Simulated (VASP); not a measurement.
# Mg3Cd2Te3 (P-4m2) in VASP: relaxation of cell and atoms with PBE

Aim: the relaxation of cell and atoms of Mg3Cd2Te3 with PBE.

Everything below comes from runs of VASP 6.6.1. Logs are shortened: lines on timing, memory, paths and dates and some standing lists are left out, and cuts for length are marked.

### Step 1. The cell of the first run

The structure is tetragonal, space group P-4m2 (No. 115). The conventional cell has a = 4.363 Å, b = 4.363 Å, c = 9.858 Å, α = 90.00°, β = 90.00°, γ = 90.00°. Mg (site symmetry 2mm) has 4 Cd at 3.09 Å and 2 Mg at 3.27 Å and 6 Te at 3.27 to 3.31 Å within 4.1 Å. Within 4.1 Å of Mg (site symmetry -4m2) lie 4 Te at 3.09 Å and 4 Mg at 3.27 Å and 4 Cd at 3.29 Å. Within 4.1 Å of Cd (site symmetry 2mm) lie 6 Mg at 3.09 to 3.29 Å and 6 Te at 3.29 Å. Te (site symmetry -4m2) has 4 Te at 3.09 Å and 4 Cd at 3.29 Å and 4 Mg at 3.31 Å within 4.1 Å. Te (site symmetry -4m2) has 8 Mg at 3.09 to 3.27 Å and 4 Cd at 3.29 Å within 4.1 Å. Te (site symmetry -4m2) has 4 Te at 3.09 Å and 4 Cd at 3.29 Å and 4 Mg at 3.31 Å within 4.1 Å.

The cell was generated, and may not be a known phase.

### Step 2. Relaxation of cell and atoms, PBE

The input, INCAR:

```
SYSTEM = Mg3Cd2Te3
ALGO     = Fast           ! electronic algorithm
EDIFF    = 1E-6           ! SCF threshold, eV
EDIFFG   = -0.08          ! ionic threshold
ENCUT    = 600            ! plane-wave cutoff, eV
GGA      = PE             ! functional
IBRION   = 2              ! ionic algorithm
ISIF     = 3              ! what is computed and relaxed
ISMEAR   = 0              ! smearing method
LASPH    = .TRUE.         ! aspherical terms in the spheres
LCHARG   = .FALSE.        ! write CHGCAR
LREAL    = .FALSE.        ! projectors in reciprocal space
LWAVE    = .FALSE.        ! write WAVECAR
NELM     = 80             ! most SCF steps
NSW      = 36             ! ionic steps
PREC     = Accurate       ! precision mode
SIGMA    = 0.2            ! smearing width, eV
```

The input, KPOINTS:

```
k-points
0
G
  4 4 2
  0 0 0
```

The input, POSCAR:

```
Mg3Cd2Te3
1.0
    4.3634619800      0.0000000000      0.0000000000
    0.0000000000      4.3634619800      0.0000000000
    0.0000000000      0.0000000000      9.8578310000
Mg Cd Te
3 2 3
Direct
    0.0000000000      0.5000000000      0.7525407100
    0.5000000000      0.0000000000      0.2474592900
    0.5000000000      0.5000000000      0.0000000000
    0.5000000000      0.0000000000      0.7496179900
    0.0000000000      0.5000000000      0.2503820100
    0.0000000000      0.0000000000      0.5000000000
    0.0000000000      0.0000000000      0.0000000000
    0.5000000000      0.5000000000      0.5000000000
```

Potentials or basis: VASP PAW PBE potentials, release 64 (Mg, Cd, Te).

Run with:

```
> cat potpaw_PBE.64/Mg/POTCAR potpaw_PBE.64/Cd/POTCAR potpaw_PBE.64/Te/POTCAR > POTCAR
> mpirun -np 1 vasp_std > vasp.out
```

OUTCAR:

```text
SYSTEM = Mg3Cd2Te3
   EDIFF = 1E-6
   EDIFFG = -0.08
   ENCUT = 600
   GGA = PE
   IBRION = 2
   ISIF = 3
   ISMEAR = 0
   LASPH = .TRUE.
   LREAL = .FALSE.
   NELM = 80
   NSW = 36
   PREC = Accurate

 ion  position               nearest neighbor table
   1  0.000  0.500  0.753-   4 3.09   4 3.09   4 3.09   4 3.09   7 3.27   3 3.27   7 3.27   3 3.27
                             6 3.31   6 3.31   8 3.31   8 3.31
   2  0.500  0.000  0.247-   5 3.09   5 3.09   5 3.09   5 3.09   3 3.27   7 3.27   7 3.27   3 3.27
                             6 3.31   6 3.31   8 3.31   8 3.31
   3  0.500  0.500  0.000-   7 3.09   7 3.09   7 3.09   7 3.09   2 3.27   1 3.27   1 3.27   2 3.27
                             5 3.29   5 3.29   4 3.29   4 3.29
   4  0.500  0.000  0.750-   1 3.09   1 3.09   1 3.09   1 3.09   8 3.29   8 3.29   6 3.29   6 3.29
                             7 3.29   3 3.29   7 3.29   3 3.29
   5  0.000  0.500  0.250-   2 3.09   2 3.09   2 3.09   2 3.09   6 3.29   8 3.29   8 3.29   6 3.29
                             7 3.29   3 3.29   3 3.29   7 3.29
   6  0.000  0.000  0.500-   8 3.09   8 3.09   8 3.09   8 3.09   5 3.29   4 3.29   4 3.29   5 3.29
                             2 3.31   1 3.31   2 3.31   1 3.31
   7  0.000  0.000  0.000-   3 3.09   3 3.09   3 3.09   3 3.09   2 3.27   2 3.27   1 3.27   1 3.27
                             4 3.29   5 3.29   4 3.29   5 3.29
   8  0.500  0.500  0.500-   6 3.09   6 3.09   6 3.09   6 3.09   5 3.29   5 3.29   4 3.29   4 3.29
                             1 3.31   2 3.31   2 3.31   1 3.31

  LATTYP: Found a simple tetragonal cell.
 ALAT       =     4.3634619800
 C/A-ratio  =     2.2591765541

  Lattice vectors:

 A1 = (   4.3634619800,   0.0000000000,   0.0000000000)
 A2 = (   0.0000000000,   4.3634619800,   0.0000000000)
 A3 = (   0.0000000000,   0.0000000000,   9.8578310000)

Analysis of symmetry for initial positions (statically):
=====================================================================
 Subroutine PRICEL returns:
 Original cell was already a primitive cell.

 Routine SETGRP: Setting up the symmetry group for a
 simple tetragonal supercell.

 Subroutine GETGRP returns: Found  8 space group operations
 (whereof  8 operations were pure point group operations)
 out of a pool of 16 trial point group operations.

The static configuration has the point symmetry D_2d.

Analysis of symmetry for dynamics (positions and initial velocities):
=====================================================================
 Subroutine PRICEL returns:
 Original cell was already a primitive cell.

 Routine SETGRP: Setting up the symmetry group for a
 simple tetragonal supercell.

 Subroutine GETGRP returns: Found  8 space group operations
 (whereof  8 operations were pure point group operations)
 out of a pool of 16 trial point group operations.

The dynamic configuration has the point symmetry D_2d.

 Subroutine INISYM returns: Found  8 space group operations
 (whereof  8 operations are pure point group operations),
 and found     1 'primitive' translations

----------------------------------------------------------------------------------------

                                     Primitive cell

  volume of cell :     187.6911

  direct lattice vectors                    reciprocal lattice vectors
     4.363461980  0.000000000  0.000000000     0.229175825  0.000000000  0.000000000
     0.000000000  4.363461980  0.000000000     0.000000000  0.229175825  0.000000000
     0.000000000  0.000000000  9.857831000     0.000000000  0.000000000  0.101442194

  length of vectors
     4.363461980  4.363461980  9.857831000     0.229175825  0.229175825  0.101442194

  position of ions in fractional coordinates (direct lattice)
     0.000000000  0.500000000  0.752540710
     0.500000000  0.000000000  0.247459290
     0.500000000  0.500000000  0.000000000
     0.500000000  0.000000000  0.749617990
     0.000000000  0.500000000  0.250382010
     0.000000000  0.000000000  0.500000000
     0.000000000  0.000000000  0.000000000
     0.500000000  0.500000000  0.500000000

  ion indices of the primitive-cell ions
   primitive index   ion index
                 1           1
                 2           2
                 3           3
                 4           4
                 5           5
                 6           6
                 7           7
                 8           8

----------------------------------------------------------------------------------------

 KPOINTS: k-points

Automatic generation of k-mesh.
 Grid dimensions read from file:
 generate k-points for:    4    4    2

 Generating k-lattice:

  Cartesian coordinates                     Fractional coordinates (reciprocal lattice)
     0.057293956  0.000000000  0.000000000     0.250000000  0.000000000  0.000000000
     0.000000000  0.057293956  0.000000000     0.000000000  0.250000000  0.000000000
     0.000000000  0.000000000  0.050721097     0.000000000  0.000000000  0.500000000

  Length of vectors
     0.057293956  0.057293956  0.050721097

  Shift w.r.t. Gamma in fractional coordinates (k-lattice)
     0.000000000  0.000000000  0.000000000

 Subroutine IBZKPT returns following result:
 ===========================================

 Found     12 irreducible k-points:

 Following reciprocal coordinates:
            Coordinates               Weight
  0.000000  0.000000  0.000000      1.000000
  0.250000  0.000000  0.000000      4.000000
  0.500000  0.000000  0.000000      2.000000
  0.250000  0.250000  0.000000      4.000000
  0.500000  0.250000  0.000000      4.000000
  0.500000  0.500000  0.000000      1.000000
  0.000000  0.000000  0.500000      1.000000
  0.250000  0.000000  0.500000      4.000000
  0.500000  0.000000  0.500000      2.000000
  0.250000  0.250000  0.500000      4.000000
  0.500000  0.250000  0.500000      4.000000
  0.500000  0.500000  0.500000      1.000000
   k-points           NKPTS =     12   k-points in BZ     NKDIM =     12   number of bands    NBANDS=     29
   number of dos      NEDOS =    301   number of ions     NIONS =      8
   total plane-waves  NPLWV = 103680
   dimension x,y,z NGX =    36 NGY =   36 NGZ =   80
   dimension x,y,z NGXF=    72 NGYF=   72 NGZF=  160
   ions per type =               3   2   3
   NGX,Y,Z   is equivalent  to a cutoff of  13.72, 13.72, 13.49 a.u.
   NGXF,Y,Z  is equivalent  to a cutoff of  27.43, 27.43, 26.98 a.u.
 SYSTEM =  Mg3Cd2Te3
   PREC   = accura    normal or accurate (medium, high low for compatibility)
   ISTART =      0    job   : 0-new  1-cont  2-samecut
   ICHARG =      2    charge: 1-file 2-atom 10-const
   ISPIN  =      1    spin polarized calculation?
   LNONCOLLINEAR =      F non collinear calculations
   LSORBIT =      F    spin-orbit coupling
   LASPH  =      T    aspherical Exc in radial PAW
   ENCUT  =  600.0 eV  44.10 Ry    6.64 a.u.   8.71  8.71 19.69*2*pi/ulx,y,z
   NELM   =     80;   NELMIN=  2; NELMDL= -5     # of ELM steps
   EDIFF  = 0.1E-05   stopping-criterion for ELM
   LREAL  =      F    real-space projection
   EDIFFG = -.8E-01   stopping-criterion for IOM
   NSW    =     36    number of steps for IOM
   IBRION =      2    ionic relax: 0-MD 1-quasi-New 2-CG
   NFREE  =      1    steps in history (QN), initial steepest desc. (CG)
   ISIF   =      3    stress and relaxation
   ISYM   =      2    0-nonsym 1-usesym 2-fastsym
   POTIM  = 0.5000    time-step for ionic-motion
   TEBEG  =    0.0;   TEEND  =   0.0 temperature during run
   PSTRESS=    0.0 pullay stress
   NELECT =      48.0000    total number of electrons
   NUPDOWN=      -1.0000    fix difference up-down
   EMIN   =  10.00;   EMAX   =-10.00  energy-range for DOS
   EFERMI =   0.00;   METHOD = LEGACY
   ISMEAR =     0;   SIGMA  =   0.20  broadening in eV -4-tet -1-fermi 0-gaus
   EFERMI_NEDOS =   21; number of points for ismear=-14 and -15
   IALGO  =     68    algorithm
   IMIX   =      4    mixing-type and parameters
     AMIX     =   0.40;   BMIX     =  1.00
     AMIX_MAG =   1.60;   BMIX_MAG =  1.00
  volume/ion in A,a.u.               =      23.46       158.33
  Fermi-wavevector in a.u.,A,eV,Ry     =   1.039140  1.963690 14.691728  1.079812
  Thomas-Fermi vector in A             =   2.173656
   LORBIT       =      0    0 simple, 1 ext, 2 COOP (PROOUT), +10 PAW based schemes
   GGA     = PE    functional components
   LHFCALC =     F    Hartree Fock is set to
   AEXX    =    0.0000 exact exchange contribution
   IVDW    =     0    specifies the selected vdW correction
   LEPSILON=     F    determine dielectric tensor
   LRPA    =     F    only Hartree local field effects (RPA)
 conjugate gradient relaxation of ions
 non-spin polarized calculation
 RMM-DIIS sequential band-by-band and
 Gauss-broadening in eV      SIGMA  =   0.20
  energy-cutoff  :      600.00
  volume of cell :      187.69
 maximum number of plane-waves:      6295
 NGX is ok and might be reduce to    36

--------------------------------------- Ionic step        1  -------------------------------------------

 number of electron      47.9999994 magnetization

 Free energy of the ion-electron system (eV)
  ---------------------------------------------------
  ext. energy  EPLUGINS =         0.00000000
  ---------------------------------------------------
  free energy    TOTEN  =       -15.46120330 eV

  energy without entropy =      -15.37825754  energy(sigma->0) =      -15.41973042

 E-fermi :   5.7551     XC(G=0):  -9.9051

 val. band max:        5.7228387470   @ k =   0.5000   0.5000   0.0000
 cond. band min:       5.7565279016   @ k =   0.2500   0.2500   0.5000
 fundamental gap:      0.0336891546
 Fermi energy:         5.7551040906

 k-point     1 :       0.0000    0.0000    0.0000
  band No.  band energies     occupation
      1      -8.1712      2.00000
      2      -6.5299      2.00000
      3      -3.7179      2.00000
      4      -3.0825      2.00000
      5      -3.0186      2.00000
      6      -3.0186      2.00000
[... 492 lines left out ...]
  FREE ENERGIE OF THE ION-ELECTRON SYSTEM (eV)
  ---------------------------------------------------
  free  energy   TOTEN  =       -15.8395564493 eV

  energy  without entropy=      -15.7661103662  energy(sigma->0) =      -15.80283341

[... ionic steps 4 to 7 ...]

--------------------------------------- Ionic step        8  -------------------------------------------

 number of electron      48.0000018 magnetization

------------------------ aborting loop because EDIFF is reached ----------------------------------------

  FORCE on cell =-STRESS in cart. coord.  units (eV):
  Direction    XX          YY          ZZ          XY          YZ          ZX
  --------------------------------------------------------------------------------------
  -------------------------------------------------------------------------------------
  Total       -0.3083919     -0.3083919     -0.0311083      0.0000000      0.0000000      0.0000000
  in kB       -2.3707123     -2.3707123     -0.2391401      0.0000000      0.0000000      0.0000000
  external PRESSURE =      -1.6601882 kB  Pullay stress =       0.0000000 kB
[... 69 lines left out ...]
  energy  without entropy=      -15.8726704397  energy(sigma->0) =      -15.91988012

--------------------------------------- Ionic step       10  -------------------------------------------

 number of electron      48.0000010 magnetization

 Free energy of the ion-electron system (eV)
  ---------------------------------------------------
  ext. energy  EPLUGINS =         0.00000000
  ---------------------------------------------------
  free energy    TOTEN  =       -15.97416198 eV

  energy without entropy =      -15.87734980  energy(sigma->0) =      -15.92575589

 E-fermi :   4.8133     XC(G=0):  -9.4839

 val. band max:        4.7842049524   @ k =   0.0000   0.0000   0.5000
 cond. band min:       4.8565839752   @ k =   0.2500   0.2500   0.0000
 fundamental gap:      0.0723790229
 Fermi energy:         4.8133429789

 k-point     1 :       0.0000    0.0000    0.0000
  band No.  band energies     occupation
      1      -8.0883      2.00000
      2      -7.0068      2.00000
      3      -5.1457      2.00000
      4      -3.8469      2.00000
      5      -3.8440      2.00000
      6      -3.8440      2.00000
[... 408 lines left out ...]
  FREE ENERGIE OF THE ION-ELECTRON SYSTEM (eV)
  ---------------------------------------------------
  free  energy   TOTEN  =       -15.9741619774 eV

  energy  without entropy=      -15.8773497997  energy(sigma->0) =      -15.92575589

 reached required accuracy - stopping structural energy minimisation
```

Wall time 5.3 min (1 thread of AMD EPYC 9R45 (Zen 5), shared host); peak memory 0.35 GiB.

What came out:

- Free energy: -15.9742 eV
- Relaxed volume: 25.94 Å³/atom
- Relaxed cell: a = 4.750 Å, b = 4.750 Å, c = 9.197 Å, α = 90.00°, β = 90.00°, γ = 90.00°
- Space group after relaxing (to 0.1 Å): P-4m2 (No. 115)
- Energy gained by relaxing: 64.1 meV/atom
- Ionic steps: 10
- Pressure after relaxing: 0.2 GPa
- Largest force after relaxing: 0.051 eV/Å
- Band gap on the k mesh: zero (bands 24 and 25 overlap by 1.15 eV)

Forces on the atoms (eV/Å):
```
Mg   0.000  0.000 -0.051
Mg   0.000  0.000  0.051
Mg   0.000  0.000  0.000
Cd   0.000  0.000 -0.024
Cd   0.000  0.000  0.024
Te   0.000  0.000  0.000
Te   0.000  0.000  0.000
Te   0.000  0.000  0.000
```

Stress tensor (GPa, compression positive):
```
0.14 0.00 0.00
0.00 0.14 0.00
0.00 0.00 0.22
```

The path:
```
step  energy change (eV)  largest force (eV/Å)  pressure (GPa)  volume (Å³)
   1              0.0000                0.3668            5.63       187.69
   2             -0.3776                0.2174           -0.45       210.96
   3             -0.3784                0.2220           -0.22       209.79
   4             -0.4020                0.2109           -0.21       209.36
   5             -0.4619                0.1984           -0.13       207.93
   6             -0.4911                0.1065            0.56       204.49
   7             -0.4959                0.1368           -0.61       211.12
   8             -0.4996                0.1223           -0.17       208.42
   9             -0.5059                0.0999           -0.07       208.11
  10             -0.5130                0.0510            0.17       207.48
```

Final structure:
```
Mg Cd Te
1.0
     4.74977    0.00000    0.00000
     0.00000    4.74977    0.00000
     0.00000    0.00000    9.19673
Mg Cd Te
3 2 3
Direct
  0.00000 0.50000 0.73542
  0.50000 0.00000 0.26458
  0.50000 0.50000 0.00000
  0.50000 0.00000 0.76936
  0.00000 0.50000 0.23064
  0.00000 0.00000 0.50000
  0.00000 0.00000 0.00000
  0.50000 0.50000 0.50000
```

Levels at points of the mesh, in eV from the Fermi level:
| k point | band 21 | band 22 | band 23 | band 24 | band 25 | band 26 | band 27 | band 28 |
| --- | --- | --- | --- | --- | --- | --- | --- | --- |
| (0.00, 0.00, 0.00) | -1.47 | -0.36 | -0.30 | 0.48 | 0.48 | 0.83 | 0.83 | 1.12 |
| (0.50, 0.00, 0.00) | -2.37 | -2.20 | -1.28 | -0.84 | -0.15 | 1.25 | 1.54 | 1.61 |
| (0.50, 0.50, 0.00) | -2.14 | -2.14 | -1.83 | 0.84 | 0.89 | 1.69 | 1.69 | 2.45 |
| (0.00, 0.00, 0.50) | -1.36 | -0.35 | -0.03 | 0.30 | 0.49 | 0.49 | 1.91 | 1.91 |
| (0.50, 0.00, 0.50) | -2.62 | -2.36 | -2.01 | -0.67 | 1.03 | 1.34 | 1.49 | 1.70 |
| (0.50, 0.50, 0.50) | -1.50 | -1.26 | -1.26 | -0.86 | -0.31 | -0.31 | 1.75 | 3.18 |

Caveat: spin-orbit coupling is left out, which moves the levels of the heavy elements; the relaxation stopped at a loose force limit of 0.08 eV/Å, so its end isn't a converged minimum.

The gap in the log of VASP goes by the Fermi energy; the results here count the filled bands.